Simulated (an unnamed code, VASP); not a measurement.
Two plane-wave programs on HfO2

```
CELL_PARAMETERS angstrom
5.21946 0.00000 0.00000
0.00000 5.00476 0.00000
0.00000 0.00000 5.03269
ATOMIC_POSITIONS crystal
Hf 0.03301 0.26748 0.24144
Hf 0.46699 0.26748 0.74144
Hf 0.53301 0.73252 0.24144
Hf 0.96699 0.73252 0.74144
O 0.36787 0.07135 0.37927
O 0.13213 0.07135 0.87927
O 0.73395 0.46012 0.49229
O 0.76605 0.46012 0.99229
O 0.26605 0.53988 0.99229
O 0.23395 0.53988 0.49229
O 0.86787 0.92865 0.37927
O 0.63213 0.92865 0.87927
```

Alike in both runs: task relaxation of cell and atoms; functional PBE; k mesh 4 × 4 × 4; no spin polarisation.

|  | VASP | unnamed code |
| --- | --- | --- |
| version | VASP 6.6.1 | unnamed code |
| potentials or method | VASP PAW PBE potentials, release 64 (Hf_pv, O) | scalar-relativistic, plane waves, PAW |
| plane-wave cutoff (eV) | 600 | 420 |
| occupations | gaussian, width 0.01 eV | fixed |
| valence electrons in the cell | 88 | 152 |

```csv
,VASP,unnamed code,unnamed code less VASP
"gap on the k mesh at the Fermi level, each at its own relaxed structure (eV)",4.40,4.41,+0.010
relaxed volume (Å³/atom),11.24,11.41,+0.165
relaxed length of the cell vector where the two differ most in proportion (Å),5.266,5.294,+0.0278
```

VASP's potentials hold 88 valence electrons a cell and the unnamed code's 152, so a difference there can come from the potentials and not from the codes.

Spin-orbit coupling is off throughout.

How long it took:

- unnamed code: 33 s of wall time on 8 threads of an Intel Xeon 6975P-C (Granite Rapids), started by `dft run input.yaml --threads 8 --pin off --max-ram 16384MiB --backend cpu --events-out ev --progress --plain --runs-dir out`.

Each time is that of a single run on a host shared with other jobs, which can slow it. The unnamed code's time covers its whole relaxation, of 11 steps. The unnamed code was a development build.
